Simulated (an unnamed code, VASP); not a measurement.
**MnO2 in VASP and in the unnamed code**

```
CELL_PARAMETERS angstrom
2.79826 0.00000 0.00000
-1.39913 2.42337 0.00000
0.00000 0.00000 4.50744
ATOMIC_POSITIONS crystal
Mn 0.00000 0.00000 0.50000
O 0.66667 0.33333 0.29371
O 0.33333 0.66667 0.70629
```

Change from the starting cell: volume scaled by 0.94, PAW files.

Alike in both runs: task single point; functional LDA; k mesh 11 × 11 × 6; occupations fermi-dirac, width 0.03 eV; collinear spin.

|  | VASP | unnamed code |
| --- | --- | --- |
| version | VASP 6.6.1 | unnamed code |
| potentials or method | VASP PAW LDA potentials, release 64 (Mn_pv, O) | PAW with the unnamed code's default frozen-core files, scalar-relativistic |
| plane-wave cutoff (eV) | 520 | 420 |
| valence electrons in the cell | 25 | 27 |

```csv
,VASP,unnamed code,unnamed code less VASP
pressure (GPa),5.4,4.3,-1.11
"traceless stress, the component that is largest in VASP (GPa)",-1.82,-1.30,+0.516
rms of the force components (eV/Å),0.240,0.184,-0.0555
net moment per atom (μB),1.00,1.00,+0.002
size of the moment on the site where the two differ most (μB),2.73,2.40,-0.328
```

LDA's correlation is that of Perdew and Zunger in VASP and of Perdew and Wang (1992) in the unnamed code. Site moments also hang on the region over which each program counts them. Atom by atom the forces differ by 0.055 eV/Å (rms over components). VASP's potentials hold 25 valence electrons a cell and the unnamed code's 27, so a difference there can come from the potentials and not from the codes.

Run times:

- unnamed code: 2.9 s of wall time on 2 threads of an Intel Xeon 6975P-C (Granite Rapids), started by `dft run input.yaml --threads 2 --pin off --max-ram 6144MiB --backend cpu --events-out ev --progress --plain --runs-dir out`.

Each run was timed once on a host shared with other jobs, which can slow it. A run may also have computed things that aren't shown. The unnamed code was a development build.
